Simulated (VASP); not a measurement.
Set up this calculation in VASP 6.6.1, as the native input.

- Task: single point
- Functional: PBE
- Potentials or basis: VASP PAW PBE potentials, release 64 (Pt, Se, S)
- Cutoff: 400 eV
- k mesh: 2 × 2 × 1
- Occupations: gaussian, width 0.02 eV
- Spin: collinear spin, zero start
- Starting moments: [0.0, 0.0, 0.0, 0.0, 0.0, 0.0, 0.0, 0.0, 0.0, 0.0, 0.0, 0.0, 0.0] μB
- Dipole correction: no
- Further INCAR settings: ALGO = Normal; EDIFF = 1e-06; NBANDS = 63; NELMDL = -8

The structure of Pt4Se8S lies in POSCAR:

```
Pt4Se8S
1.0
    7.5000000000      0.0000000000      0.0000000000
   -3.7500000000      6.4951910000      0.0000000000
    0.0000000000      0.0000000000     14.9000000000
Pt Se S
4 8 1
Direct
    0.0010441311      0.0126093290      0.1568377852
   -0.0057211625      0.5148307417      0.1595497315
    0.4917846885      0.0124803104      0.1612015436
    0.4949002939      0.5134581878      0.1626722819
    0.3247298343      0.1771356685      0.2477613423
    0.1657596902      0.3548289804      0.0715911409
    0.3262638312      0.6789364624      0.2500708054
    0.1619953718      0.8443819435      0.0718094631
    0.8147847398      0.1963438796      0.2519508725
    0.6582840504      0.3461819676      0.0726129530
    0.8300413507      0.6778733682      0.2495767785
    0.6616182363      0.8466082060      0.0742284564
    0.7506988798      0.3238726929      0.3687946980
```

The input as run:

INCAR

```
PREC = Accurate ; ENCUT = 400
EDIFF = 1E-6 ; ISMEAR = 0
SIGMA = 0.02 ; LREAL = F
LASPH = T ; NELM = 200
ALGO = Normal ; ISIF = 2
LWAVE = F ; LCHARG = T
ISPIN = 2 ; MAGMOM = 0 0 0 0 0 0 0 0 0 0 0 0 0
LORBIT = 11 ; LMAXMIX = 4
GGA = PE ; LELF = T
LVHAR = T ; NBANDS = 63
GGA_COMPAT = F ; NELMDL = -8
```

KPOINTS

```
Automatic mesh
0
Gamma
  2 2 1
```

Potentials or basis: VASP PAW PBE potentials, release 64 (Pt, Se, S).

Command:

```bash
$ cat potpaw_PBE.64/Pt/POTCAR potpaw_PBE.64/Se/POTCAR potpaw_PBE.64/S/POTCAR > POTCAR
$ mpirun -np 1 vasp_std > vasp.out
```

Results of the run:

* Largest force: 0.356 eV/Å
* Band gap on the k mesh: 0.66 eV (least direct gap 0.75 eV)
* Net moment: 0.00 μB per cell
* Valence electrons inside the program's atomic spheres: Pt 9.29, 9.37, 9.36, 9.33; Se 3.77, 3.76, 3.80, 3.75, 3.78 (each value once); S 3.63

Caveat: the k points lie up to 0.48 Å⁻¹ apart; there is no dipole correction, which matters where the two faces differ; spin-orbit coupling is left out, which moves the levels of the heavy elements.

Run time: 11 min on 1 thread of Oxide Virtual Turin-like Processor (shared host), peak memory 0.75 GiB.
